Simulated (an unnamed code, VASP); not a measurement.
# La: VASP beside the unnamed code

File POSCAR:

```
La
1.0
   -2.2082455137      2.2082455137      2.2082455137
    2.2082455137     -2.2082455137      2.2082455137
    2.2082455137      2.2082455137     -2.2082455137
La
1
Direct
    0.0000000000      0.0000000000      0.0000000000
```

The input INCAR.step1:

```
ALGO = Normal ; EDIFF = 1E-4
ENCUT = 520 ; GGA = PE
ISMEAR = -1 ; LASPH = T
LCHARG = F ; LREAL = F
LWAVE = T ; NBANDS = 12
NELM = 100 ; PREC = Accurate
SIGMA = 0.1
```

File INCAR.step2:

```
ALGO = Normal ; EDIFF = 1E-6
ENCUT = 520 ; ISIF = 2
ISMEAR = -1 ; ISTART = 1
LASPH = T ; LCHARG = T
LELF = T ; LMIXTAU = T
LREAL = F ; LVHAR = T
LWAVE = F ; METAGGA = R2SCAN
NBANDS = 12 ; NELM = 100
PREC = Accurate ; SIGMA = 0.1
```

The input KPOINTS:

```
k-points
0
Gamma
  12 12 12
```

Input for the unnamed code:

```yaml
crystal:
  lattice:
    - [-2.2082455137, 2.2082455137, 2.2082455137]
    - [2.2082455137, -2.2082455137, 2.2082455137]
    - [2.2082455137, 2.2082455137, -2.2082455137]
  atoms:
    - { symbol: La, position: [0.0, 0.0, 0.0] }
hamiltonian:
  xc: r2scan
  pseudopotentials:
    kind: paw
    paw:
      La: "pseudopotentials/La.paw"
basis:
  ecutwfc: 500
  fft_grid_basis: typed
kpoints:
  mp_grid: { grid: [12, 12, 12], shift: [0, 0, 0] }
magnetization:
  spin_polarized: false
scf:
  occupations: { method: fermi_dirac, width: 0.1 }
  lower_state_search: "off"
output:
  stress: true
```

Alike in both runs: task single point; functional r2SCAN; k mesh 12 × 12 × 12; occupations fermi-dirac, width 0.1 eV; no spin polarisation.

```csv
,VASP,unnamed code
version,VASP 6.6.1,unnamed code
potentials or method,"VASP PAW PBE potentials, release 64 (La)","plane waves (500 eV) with PAW, scalar-relativistic"
plane-wave cutoff (eV),520,500
valence electrons in the cell,11,11
```

```csv
,VASP,unnamed code,unnamed code less VASP
pressure (GPa),-2.5,-2.5,-0.02
```

VASP's potentials were made for PBE, not for r2SCAN.

Neither program's run includes spin-orbit coupling.

Time and hardware:

- unnamed code: 7.7 s of wall time on 1 thread of an Intel Xeon Platinum 8259CL (Skylake/Cascade Lake), started by `dft run input.yaml --threads 1 --pin off --max-ram 3584MiB --backend cpu --events-out ev --progress --plain --runs-dir out`.

Each run was timed once on a shared host, so it is rough. A run may also have computed things that aren't shown. The unnamed code was a development build.
